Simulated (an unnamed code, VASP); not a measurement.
Two plane-wave programs on Lu3Si

```xyz
4
Lattice="4.4136 0.0000 0.0000 0.0000 4.4136 0.0000 0.0000 0.0000 4.4136" Properties=species:S:1:pos:R:3 pbc="T T T"
Lu    0.0000    2.2068    2.2068
Lu    2.2068    2.2068    0.0000
Lu    2.2068    0.0000    2.2068
Si    0.0000    0.0000    0.0000
```

Alike in both runs: task single point; functional PBEsol; k mesh 8 × 8 × 8; occupations gaussian, width 0.05 eV; no spin polarisation.

|  | VASP | unnamed code |
| --- | --- | --- |
| version | VASP 6.6.1 | unnamed code |
| potentials or method | VASP PAW PBE potentials, release 64 (Lu, Si) | scalar-relativistic, plane waves, PAW |
| plane-wave cutoff (eV) | 520 | 420 |
| valence electrons in the cell | 79 | 79 |

```csv
,VASP,unnamed code,unnamed code less VASP
gap on the k mesh at the Fermi level (eV),none,none,-
pressure (GPa),1.0,1.4,+0.37
```

VASP's potentials were made for PBE, not for PBEsol. A gap of «none» marks a metal or a gap that the smearing closes.

Neither program's run includes spin-orbit coupling.
